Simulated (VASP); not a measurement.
## SrTl: single point with LDA

Crystal: SrTl.

```
Sr Tl
1.0
     3.95413    0.00000    0.00000
     0.00000    3.95413    0.00000
     0.00000    0.00000    3.95413
Sr Tl
1 1
Cartesian
  0.0000 0.0000 0.0000
  1.9771 1.9771 1.9771
```

```json
{
 "Program": "VASP 6.6.1",
 "Task": "single point",
 "Functional": "LDA",
 "Potentials or basis": "VASP PAW LDA potentials, release 64 (Sr_sv, Tl_d)",
 "Cutoff": "500 eV",
 "k mesh": "10 × 10 × 10",
 "Occupations": "gaussian, width 0.1 eV",
 "Spin": "no spin polarisation"
}
```

```json
{
 "Pressure": "0.1 GPa",
 "Band gap on the k mesh": "zero (an odd number of electrons rules out a gap without spin polarisation)"
}
```

Levels at points of the mesh, in eV from the Fermi level:
| k point | band 8 | band 9 | band 10 | band 11 | band 12 | band 13 | band 14 | band 15 |
| --- | --- | --- | --- | --- | --- | --- | --- | --- |
| (0.00, 0.00, 0.00) | -11.42 | -11.42 | -8.18 | 1.14 | 1.14 | 2.99 | 2.99 | 2.99 |
| (0.50, 0.00, 0.00) | -11.41 | -11.38 | -6.49 | -3.16 | 1.48 | 1.54 | 1.54 | 5.14 |
| (0.50, 0.50, 0.00) | -11.48 | -11.27 | -6.13 | -0.85 | -0.85 | 0.95 | 3.76 | 3.76 |
| (0.50, 0.50, 0.50) | -11.27 | -11.27 | -4.71 | -1.65 | -1.65 | -1.65 | 4.68 | 4.68 |

Run time: 38 s on 1 thread of Intel Xeon 8481C, on a shared host, peak memory 0.19 GiB.

Caveat: spin-orbit coupling is left out, which moves the levels of the heavy elements.
